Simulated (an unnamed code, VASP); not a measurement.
## MgSn4N: VASP beside the unnamed code

```
CELL_PARAMETERS angstrom
4.90701 0.00000 0.00000
0.00000 4.90701 0.00000
0.00000 0.00000 4.90701
ATOMIC_POSITIONS crystal
Mg 0.50000 0.50000 0.50000
Sn 0.14800 0.14800 0.14800
Sn 0.14800 0.85200 0.85200
Sn 0.85200 0.85200 0.14800
Sn 0.85200 0.14800 0.85200
N 0.00000 0.00000 0.00000
```

Change from the starting cell: species swapped into the H4BrN type (P-43m, No. 215).

Alike in both runs: task relaxation of cell and atoms; functional PBE; k mesh 4 × 4 × 4; occupations gaussian, width 0.1 eV; no spin polarisation.

|  | VASP | unnamed code |
| --- | --- | --- |
| version | VASP 6.6.1 | unnamed code |
| potentials or method | VASP PAW PBE potentials, release 64 (Mg_sv, Sn_d, N) | scalar-relativistic, plane waves, PAW |
| plane-wave cutoff (eV) | 840 | 420 |
| valence electrons in the cell | 71 | 71 |

|  | VASP | unnamed code | unnamed code less VASP |
| --- | --- | --- | --- |
| gap on the k mesh at the Fermi level, each at its own relaxed structure (eV) | none | none | - |
| relaxed volume (Å³/atom) | 28.83 | 28.88 | +0.051 |
| relaxed length of the cell vector where the two differ most in proportion (Å) | 5.572 | 5.575 | +0.0033 |

A gap of «none» marks a metal or a gap that the smearing closes.

Noted on VASP's run: the volume moved by over 15 %.

Time and hardware:

|  | VASP | unnamed code |
| --- | --- | --- |
| wall time | not given | 95 s |
| run on | 1 core | 1 thread |
| processor | Intel Xeon 6975P-C (Granite Rapids) | Intel Xeon at 2.5 GHz (Skylake/Cascade Lake) |
| launch command | `mpirun -np 1 vasp_std > vasp.out` | `dft run input.yaml --threads 1 --pin off --max-ram 2560MiB --backend cpu --events-out ev --progress --plain --runs-dir out` |

Each time is that of a single run on a host shared with other jobs, which can slow it. The unnamed code's time covers its whole relaxation, of 10 steps. The unnamed code was a development build. These times show the scale of the cost.
